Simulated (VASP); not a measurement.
# YN: single point with PBE

The system is YN.

```xyz
2
Lattice="0.0000 2.6086 2.6086 2.6086 0.0000 2.6086 2.6086 2.6086 0.0000" Properties=species:S:1:pos:R:3 pbc="T T T"
Y     0.0000    0.0000    0.0000
N     3.9129    3.9129    3.9129
```

| Item | Value |
| --- | --- |
| Program | VASP 6.6.1 |
| Task | single point |
| Functional | PBE |
| Potentials or basis | VASP PAW PBE potentials, release 64 (Y_sv, N) |
| Cutoff | 600 eV |
| k mesh | 6 × 6 × 6 |
| Occupations | gaussian, width 0.1 eV |
| Spin | no spin polarisation |

* Pressure: 4.0 GPa
* Band gap on the k mesh: 2.14 eV, indirect (least direct gap 2.26 eV)

Levels at points of the mesh, in eV from the valence-band top:
```tsv
k point	band 6	band 7	band 8	band 9	band 10	band 11
(0.00, 0.00, 0.00)	-1.64	-1.64	-1.64	2.14	5.55	5.55
(0.50, 0.00, 0.00)	-1.54	-1.12	-1.12	4.40	5.87	5.87
(0.50, 0.50, 0.00)	-2.70	-0.02	-0.02	2.34	5.27	7.16
```

It took 16 s on 1 thread of Intel Xeon 6975P-C (shared host), peak memory 0.19 GiB.

A k mesh can miss the band edges.
